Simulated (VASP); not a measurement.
# Li (Fm-3m) in VASP: single point with LDA

Aim: the single point of Li with LDA.

Everything below comes from runs of VASP 6.6.1. Logs are shortened: lines on timing, memory, paths and dates and some standing lists are left out, and cuts for length are marked.

## Step 1: The cell of the first run

It takes space group Fm-3m (No. 225, cubic). The conventional cell has a = 6.687 Å, b = 6.687 Å, c = 6.687 Å, α = 90.00°, β = 90.00°, γ = 90.00°. Li (site symmetry m-3m) has 8 Li at 2.90 Å within 3.8 Å. Li (site symmetry -43m) has 10 Li at 2.90 to 3.34 Å within 3.8 Å.

This isn't the form of Li at room conditions, which is bcc.

## Step 2: Single point, LDA

Contents of INCAR:

```
SYSTEM = Li
PREC = Accurate ; ENCUT = 750
EDIFF = 1E-6 ; ISMEAR = -1
SIGMA = 0.15 ; LREAL = .False.
LASPH = .True. ; NELM = 120
ALGO = Normal ; ISIF = 2
LWAVE = .False. ; LCHARG = .False.
GGA = CA ; NBANDS = 12
GGA_COMPAT = .False.
```

Contents of KPOINTS:

```
regular mesh
0
Gamma
  6 6 6
  0 0 0
```

Contents of POSCAR:

```
Li
1.0
    0.0000000000      3.3435000000      3.3435000000
    3.3435000000      0.0000000000      3.3435000000
    3.3435000000      3.3435000000      0.0000000000
Li
3
Direct
    0.5000000000      0.5000000000      0.5000000000
    0.2500000000      0.2500000000      0.2500000000
    0.7500000000      0.7500000000      0.7500000000
```

Potentials or basis: VASP PAW LDA potentials, release 64 (Li_sv).

Run with:

```sh
> cat potpaw_LDA.64/Li_sv/POTCAR > POTCAR
> mpirun -np 1 vasp_std > vasp.out
```

OUTCAR:

```text
SYSTEM = Li
   PREC = Accurate
   ENCUT = 750
   EDIFF = 1E-6
   ISMEAR = -1
   LREAL = .False.
   LASPH = .True.
   NELM = 120
   ISIF = 2
   GGA = CA

 ion  position               nearest neighbor table
   1  0.500  0.500  0.500-
   2  0.250  0.250  0.250-
   3  0.750  0.750  0.750-

  LATTYP: Found a face centered cubic cell.
 ALAT       =     6.6870000000

  Lattice vectors:

 A1 = (   0.0000000000,   3.3435000000,   3.3435000000)
 A2 = (   3.3435000000,   0.0000000000,   3.3435000000)
 A3 = (   3.3435000000,   3.3435000000,   0.0000000000)

Analysis of symmetry for initial positions (statically):
=====================================================================
 Subroutine PRICEL returns:
 Original cell was already a primitive cell.

 Routine SETGRP: Setting up the symmetry group for a
 face centered cubic supercell.

 Subroutine GETGRP returns: Found 48 space group operations
 (whereof 48 operations were pure point group operations)
 out of a pool of 48 trial point group operations.

The static configuration has the point symmetry O_h .

Analysis of symmetry for dynamics (positions and initial velocities):
=====================================================================
 Subroutine PRICEL returns:
 Original cell was already a primitive cell.

 Routine SETGRP: Setting up the symmetry group for a
 face centered cubic supercell.

 Subroutine GETGRP returns: Found 48 space group operations
 (whereof 48 operations were pure point group operations)
 out of a pool of 48 trial point group operations.

The dynamic configuration has the point symmetry O_h .

 Subroutine INISYM returns: Found 48 space group operations
 (whereof 48 operations are pure point group operations),
 and found     1 'primitive' translations

----------------------------------------------------------------------------------------

                                     Primitive cell

  volume of cell :      74.7539

  direct lattice vectors                    reciprocal lattice vectors
     0.000000000  3.343500000  3.343500000    -0.149543891  0.149543891  0.149543891
     3.343500000  0.000000000  3.343500000     0.149543891 -0.149543891  0.149543891
     3.343500000  3.343500000  0.000000000     0.149543891  0.149543891 -0.149543891

  length of vectors
     4.728423046  4.728423046  4.728423046     0.259017617  0.259017617  0.259017617

  position of ions in fractional coordinates (direct lattice)
     0.500000000  0.500000000  0.500000000
     0.250000000  0.250000000  0.250000000
     0.750000000  0.750000000  0.750000000

  ion indices of the primitive-cell ions
   primitive index   ion index
                 1           1
                 2           2
                 3           3

----------------------------------------------------------------------------------------

 KPOINTS: regular mesh

Automatic generation of k-mesh.
 Grid dimensions read from file:
 generate k-points for:    6    6    6

 Generating k-lattice:

  Cartesian coordinates                     Fractional coordinates (reciprocal lattice)
    -0.024923982  0.024923982  0.024923982     0.166666667  0.000000000  0.000000000
     0.024923982 -0.024923982  0.024923982     0.000000000  0.166666667  0.000000000
     0.024923982  0.024923982 -0.024923982     0.000000000  0.000000000  0.166666667

  Length of vectors
     0.043169603  0.043169603  0.043169603

  Shift w.r.t. Gamma in fractional coordinates (k-lattice)
     0.000000000  0.000000000  0.000000000

 Subroutine IBZKPT returns following result:
 ===========================================

 Found     16 irreducible k-points:

 Following reciprocal coordinates:
            Coordinates               Weight
  0.000000  0.000000  0.000000      1.000000
  0.166667  0.000000  0.000000      8.000000
  0.333333  0.000000  0.000000      8.000000
  0.500000  0.000000  0.000000      4.000000
  0.166667  0.166667  0.000000      6.000000
  0.333333  0.166667  0.000000     24.000000
[... 8 lines left out ...]
 -0.333333  0.333333  0.166667     24.000000
 -0.333333  0.500000  0.166667     12.000000
   k-points           NKPTS =     16   k-points in BZ     NKDIM =     16   number of bands    NBANDS=     12
   number of dos      NEDOS =    301   number of ions     NIONS =      3
   total plane-waves  NPLWV =  74088
   dimension x,y,z NGX =    42 NGY =   42 NGZ =   42
   dimension x,y,z NGXF=    84 NGYF=   84 NGZF=   84
   ions per type =               3
   NGX,Y,Z   is equivalent  to a cutoff of  14.77, 14.77, 14.77 a.u.
   NGXF,Y,Z  is equivalent  to a cutoff of  29.53, 29.53, 29.53 a.u.
 SYSTEM =  Li
   PREC   = accura    normal or accurate (medium, high low for compatibility)
   ISTART =      0    job   : 0-new  1-cont  2-samecut
   ICHARG =      2    charge: 1-file 2-atom 10-const
   ISPIN  =      1    spin polarized calculation?
   LNONCOLLINEAR =      F non collinear calculations
   LSORBIT =      F    spin-orbit coupling
   LASPH  =      T    aspherical Exc in radial PAW
   ENCUT  =  750.0 eV  55.12 Ry    7.42 a.u.  10.56 10.56 10.56*2*pi/ulx,y,z
   NELM   =    120;   NELMIN=  2; NELMDL= -5     # of ELM steps
   EDIFF  = 0.1E-05   stopping-criterion for ELM
   LREAL  =      F    real-space projection
   EDIFFG = 0.1E-04   stopping-criterion for IOM
   NSW    =      0    number of steps for IOM
   IBRION =     -1    ionic relax: 0-MD 1-quasi-New 2-CG
   NFREE  =      0    steps in history (QN), initial steepest desc. (CG)
   ISIF   =      2    stress and relaxation
   ISYM   =      2    0-nonsym 1-usesym 2-fastsym
   POTIM  = 0.5000    time-step for ionic-motion
   TEBEG  =    0.0;   TEEND  =   0.0 temperature during run
   PSTRESS=    0.0 pullay stress
   NELECT =       9.0000    total number of electrons
   NUPDOWN=      -1.0000    fix difference up-down
   EMIN   =  10.00;   EMAX   =-10.00  energy-range for DOS
   EFERMI =   0.00;   METHOD = LEGACY
   ISMEAR =    -1;   SIGMA  =   0.15  broadening in eV -4-tet -1-fermi 0-gaus
   EFERMI_NEDOS =   21; number of points for ismear=-14 and -15
   IALGO  =     38    algorithm
   IMIX   =      4    mixing-type and parameters
     AMIX     =   0.40;   BMIX     =  1.00
     AMIX_MAG =   1.60;   BMIX_MAG =  1.00
  volume/ion in A,a.u.               =      24.92       168.15
  Fermi-wavevector in a.u.,A,eV,Ry     =   0.808372  1.527601  8.890925  0.653465
  Thomas-Fermi vector in A             =   1.917165
   LORBIT       =      0    0 simple, 1 ext, 2 COOP (PROOUT), +10 PAW based schemes
   GGA     = CA    functional components
   LHFCALC =     F    Hartree Fock is set to
   AEXX    =    0.0000 exact exchange contribution
   IVDW    =     0    specifies the selected vdW correction
   LEPSILON=     F    determine dielectric tensor
   LRPA    =     F    only Hartree local field effects (RPA)
 non-spin polarized calculation
  energy-cutoff  :      750.00
  volume of cell :       74.75
 maximum number of plane-waves:      3515
   NGX = 21   NGY = 21   NGZ = 21

 number of electron       9.0000003 magnetization

 Free energy of the ion-electron system (eV)
  ---------------------------------------------------
  ext. energy  EPLUGINS =         0.00000000
  ---------------------------------------------------
  free energy    TOTEN  =        -5.43546712 eV

  energy without entropy =       -5.33742747  energy(sigma->0) =       -5.38644729

 E-fermi :   0.0791     XC(G=0):  -6.6108

 val. band max:       -0.1104912815   @ k =  -0.3333   0.1667   0.0000
 cond. band min:       0.1139807593   @ k =  -0.3333   0.3333   0.0000
 fundamental gap:      0.2244720408
 Fermi energy:         0.0790717994

 k-point     1 :       0.0000    0.0000    0.0000
  band No.  band energies     occupation
      1     -46.0675      2.00000
      2     -46.0551      2.00000
      3     -46.0106      2.00000
      4      -3.1652      2.00000
      5       3.8743      0.00000
      6       3.8743      0.00000
      7       3.8743      0.00000
      8       4.3012      0.00000
      9       4.3012      0.00000
     10       4.3012      0.00000
     11       7.5828      0.00000
     12       7.5828      0.00000

 k-point     2 :       0.1667    0.0000    0.0000
  band No.  band energies     occupation
      1     -46.0662      2.00000
      2     -46.0556      2.00000
      3     -46.0116      2.00000
      4      -2.9508      2.00000
      5       2.0793      0.00000
      6       3.2837      0.00000
      7       3.2837      0.00000
      8       4.9262      0.00000
      9       4.9262      0.00000
     10       5.7435      0.00000
     11       6.8652      0.00000
     12       6.8652      0.00000

 k-point     3 :       0.3333    0.0000    0.0000
  band No.  band energies     occupation
      1     -46.0628      2.00000
      2     -46.0569      2.00000
      3     -46.0135      2.00000
      4      -2.3075      2.00000
      5       0.2480      0.48968
      6       2.9091      0.00000
      7       2.9091      0.00000
      8       4.5232      0.00000
      9       4.5232      0.00000
     10       6.6001      0.00000
     11       6.9714      0.00000
     12       7.9485      0.00000

 k-point     4 :       0.5000    0.0000    0.0000
  band No.  band energies     occupation
      1     -46.0601      2.00000
      2     -46.0585      2.00000
      3     -46.0146      2.00000
      4      -1.3086      1.99981
      5      -1.1613      1.99949
      6       2.8276      0.00000
      7       2.8276      0.00000
      8       4.1657      0.00000
      9       4.1657      0.00000
     10       6.8583      0.00000
     11       6.8786      0.00000
     12       9.6860      0.00000

 k-point     5 :       0.1667    0.1667    0.0000
  band No.  band energies     occupation
      1     -46.0658      2.00000
      2     -46.0557      2.00000
      3     -46.0119      2.00000
      4      -2.8790      2.00000
      5       2.3967      0.00000
      6       2.3967      0.00000
      7       3.5316      0.00000
      8       3.8977      0.00000
      9       5.3463      0.00000
     10       6.1141      0.00000
     11       6.1141      0.00000
     12       8.2827      0.00000
[... 108 lines left out ...]
      1     -46.0596      2.00000
      2     -46.0573      2.00000
      3     -46.0162      2.00000
      4      -0.7364      1.99133
      5      -0.3734      1.90662
      6       1.0012      0.00427
      7       1.0012      0.00427
      8       3.9581      0.00000
      9       3.9760      0.00000
     10       9.1423      0.00000
     11       9.1423      0.00000
     12      10.4114      0.00000

 k-point    14 :       0.5000    0.3333    0.1667
  band No.  band energies     occupation
      1     -46.0608      2.00000
      2     -46.0574      2.00000
      3     -46.0150      2.00000
      4      -1.7345      1.99999
      5       0.6437      0.04533
      6       0.7926      0.01704
      7       1.6663      0.00005
      8       4.9599      0.00000
      9       5.3097      0.00000
     10       6.2427      0.00000
     11       8.0422      0.00000
     12       9.3433      0.00000

 k-point    15 :      -0.3333    0.3333    0.1667
  band No.  band energies     occupation
      1     -46.0589      2.00000
      2     -46.0585      2.00000
      3     -46.0158      2.00000
      4      -0.7131      1.98988
      5      -0.6496      1.98459
      6       0.9201      0.00732
      7       1.0187      0.00380
      8       5.1250      0.00000
      9       5.6661      0.00000
     10       7.0092      0.00000
     11       7.8897      0.00000
     12       8.5859      0.00000

 k-point    16 :      -0.3333    0.5000    0.1667
  band No.  band energies     occupation
      1     -46.0590      2.00000
      2     -46.0579      2.00000
      3     -46.0162      2.00000
      4      -0.4502      1.94298
      5      -0.1364      1.61585
      6       0.3362      0.30527
      7       0.4978      0.11553
      8       5.0074      0.00000
      9       5.1909      0.00000
     10       7.2233      0.00000
     11       8.2616      0.00000
     12       9.4062      0.00000

------------------------ aborting loop because EDIFF is reached ----------------------------------------

  FORCE on cell =-STRESS in cart. coord.  units (eV):
  Direction    XX          YY          ZZ          XY          YZ          ZX
  --------------------------------------------------------------------------------------
  -------------------------------------------------------------------------------------
  Total       -0.3860906     -0.3860906     -0.3860906     -0.0000000     -0.0000000      0.0000000
  in kB       -8.2749586     -8.2749586     -8.2749586     -0.0000000     -0.0000000      0.0000000
  external PRESSURE =      -8.2749586 kB  Pullay stress =       0.0000000 kB

 VOLUME and BASIS-vectors are now :
 -----------------------------------------------------------------------------
  energy-cutoff  :      750.00
  volume of cell :       74.75
      direct lattice vectors                 reciprocal lattice vectors
     0.000000000  3.343500000  3.343500000    -0.149543891  0.149543891  0.149543891
     3.343500000  0.000000000  3.343500000     0.149543891 -0.149543891  0.149543891
     3.343500000  3.343500000  0.000000000     0.149543891  0.149543891 -0.149543891

 POSITION                                       TOTAL-FORCE (eV/Angst)
 -----------------------------------------------------------------------------------
      3.34350      3.34350      3.34350         0.000000     -0.000000      0.000000
      1.67175      1.67175      1.67175        -0.000000     -0.000000     -0.000000
      5.01525      5.01525      5.01525         0.000000      0.000000      0.000000
 -----------------------------------------------------------------------------------
    total drift:                               -0.000000     -0.000000      0.000000

  FREE ENERGIE OF THE ION-ELECTRON SYSTEM (eV)
  ---------------------------------------------------
  free  energy   TOTEN  =        -5.4354671159 eV

  energy  without entropy=       -5.3374274738  energy(sigma->0) =       -5.38644729
```

It took 21 s on 1 thread of Intel Xeon (Emerald Rapids), shared host; peak memory 0.2 GiB.

Results:

```yaml
Free_energy: -5.4355 eV
Pressure: -0.8 GPa
Band_gap_on_the_k_mesh: zero (an odd number of electrons rules out a gap without spin polarisation)
```

The gap in the log of VASP goes by the Fermi energy; the results here count the filled bands.